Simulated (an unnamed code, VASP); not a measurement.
## BaTiO3: VASP beside the unnamed code

POSCAR

```
BaTiO3
1.0
    3.9841000000      0.0000000000      0.0000000000
    0.0000000000      2.8370500000      2.8458000000
    0.0000000000     -2.8370500000      2.8458000000
Ba Ti O
1 1 3
Direct
    0.0000000000      0.0000000000      0.0000000000
    0.5000000000      0.5079000000      0.5079000000
    0.0000000000      0.4921000000      0.4921000000
    0.5000000000      0.5025100000      0.9937100000
    0.5000000000      0.9937100000      0.5025100000
```

File INCAR.step1:

```
SYSTEM = BaTiO3
PREC = Accurate
ENCUT = 660
ISMEAR = -1
SIGMA = 0.1
LREAL = .False.
LASPH = .True.
NELM = 200
ISPIN = 2
MAGMOM = 0 1 0 0 0
LMAXMIX = 4
NBANDS = 32
GGA = PE
ALGO = Normal
EDIFF = 1E-5
LWAVE = .True.
LCHARG = .False.
GGA_COMPAT = .False.
```

File INCAR.step2:

```
SYSTEM = BaTiO3
PREC = Accurate
ENCUT = 660
EDIFF = 1E-6
ISMEAR = -1
SIGMA = 0.1
LREAL = .False.
LASPH = .True.
NELM = 200
ALGO = Normal
ISIF = 2
LWAVE = .False.
LCHARG = .True.
ISPIN = 2
MAGMOM = 0 1 0 0 0
LORBIT = 11
LMAXMIX = 4
METAGGA = R2SCAN
LMIXTAU = .True.
LELF = .True.
LVHAR = .True.
NBANDS = 32
ISTART = 1
GGA_COMPAT = .False.
```

KPOINTS

```
Automatic mesh
0
Gamma
  6 6 6
  0 0 0
```

Input for the unnamed code:

```yaml
crystal:
  lattice:
    - [3.9841, 0.0, 0.0]
    - [0.0, 2.83705, 2.8458]
    - [0.0, -2.83705, 2.8458]
  atoms:
    - { symbol: Ba, position: [0.0, 0.0, 0.0] }
    - { symbol: Ti, position: [0.5, 0.5079, 0.5079], spin: 1.0 }
    - { symbol: O, position: [0.0, 0.4921, 0.4921] }
    - { symbol: O, position: [0.5, 0.50251, 0.99371] }
    - { symbol: O, position: [0.5, 0.99371, 0.50251] }
magnetization:
  spin_polarized: true
hamiltonian:
  xc: r2scan
  pseudopotentials: { kind: paw }
basis:
  ecutwfc: 500
kpoints:
  mp_grid: { grid: [6, 6, 6] }
scf:
  occupations: { method: fermi_dirac, width: 0.1 }
  lower_state_search: "off"
output:
  forces: true
  stress: true
```

Alike in both runs: task single point; functional r2SCAN; k mesh 6 × 6 × 6; occupations fermi-dirac, width 0.1 eV; collinear spin.

```csv
,VASP,unnamed code
version,VASP 6.6.1,unnamed code
potentials or method,"VASP PAW PBE potentials, release 64 (Ba_sv, Ti_sv, O)","PAW, plane waves, scalar-relativistic"
plane-wave cutoff (eV),660,500
valence electrons in the cell,40,40
```

The unnamed code gave:

| Item | Value |
| --- | --- |
| pressure (GPa) | -1.3 |
| traceless stress, the component that is largest in VASP (GPa) | -0.73 |
| rms of the force components (eV/Å) | 0.107 |
| net moment per atom (μB) | 0.00 |

Estimate VASP's values.

pressure (GPa): 0.5; traceless stress, the component that is largest in VASP (GPa): -0.75; rms of the force components (eV/Å): 0.092; net moment per atom (μB): 0.00.

VASP's potentials were made for PBE, not for r2SCAN. Atom by atom the forces differ by 0.021 eV/Å (rms over components). The unnamed code's warnings: seeded moment not kept, stability check not made.

Spin-orbit coupling is off throughout.
